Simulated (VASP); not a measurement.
Here is a VASP 6.6.1 calculation.

INCAR

```
PREC = Accurate
ENCUT = 1300
EDIFF = 1E-6
ISMEAR = 0
SIGMA = 0.05
LREAL = False
LASPH = True
NELM = 120
ALGO = Normal
ISIF = 2
LWAVE = False
LCHARG = True
GGA = CA
LELF = True
LVHAR = True
NBANDS = 26
GGA_COMPAT = False
```

The input KPOINTS:

```
regular mesh
0
Gamma
  12 12 4
```

File POSCAR:

```
C
1.0
    2.5767618147      0.0000000000      0.0000000000
   -1.2883809073      2.2315411910      0.0000000000
    0.0000000000      0.0000000000      7.6392674604
C
8
Direct
    0.0000000000      0.0000000000      0.0870930396
    0.0000000000      0.0000000000      0.5870930396
    0.0000000000      0.0000000000      0.4129069604
    0.0000000000      0.0000000000      0.9129069604
    0.3333333333      0.6666666667      0.1600876728
    0.6666666667      0.3333333333      0.6600876728
    0.3333333333      0.6666666667      0.3399123272
    0.6666666667      0.3333333333      0.8399123272
```

Potentials or basis: VASP PAW LDA potentials, release 64 (C_h).

Command:

```sh
$ cat potpaw_LDA.64/C_h/POTCAR > POTCAR
$ mpirun -np 1 vasp_std > vasp.out
```

Estimate the band gap on the k mesh.

2.50 eV (least direct gap 2.55 eV).

What does it give for the pressure?

22.4 GPa.

Estimate the largest force.

6.755 eV/Å.

Forces in eV/Å, atoms in the order of the input:
```
C    0.000  0.000  6.755
C    0.000  0.000  6.755
C    0.000  0.000 -6.755
C    0.000  0.000 -6.755
C    0.000  0.000 -5.320
C    0.000  0.000 -5.320
C    0.000  0.000  5.320
C    0.000  0.000  5.320
```

Caveat: the cell differs from its parent crystal (atoms displaced along a vibrational mode, the cell strained); the stress differs along the axes, from -40 to 148 GPa; forces of over 1 eV/Å act on the atoms, so gaps and moduli don't describe the material at rest. A k mesh can miss the band edges.

Time and hardware: the LDA single point behind this (8 atoms in its input) needed 4.1 min of wall time on one MPI rank of Intel Xeon Platinum 8259CL (Skylake/Cascade Lake). The host was shared with other jobs.
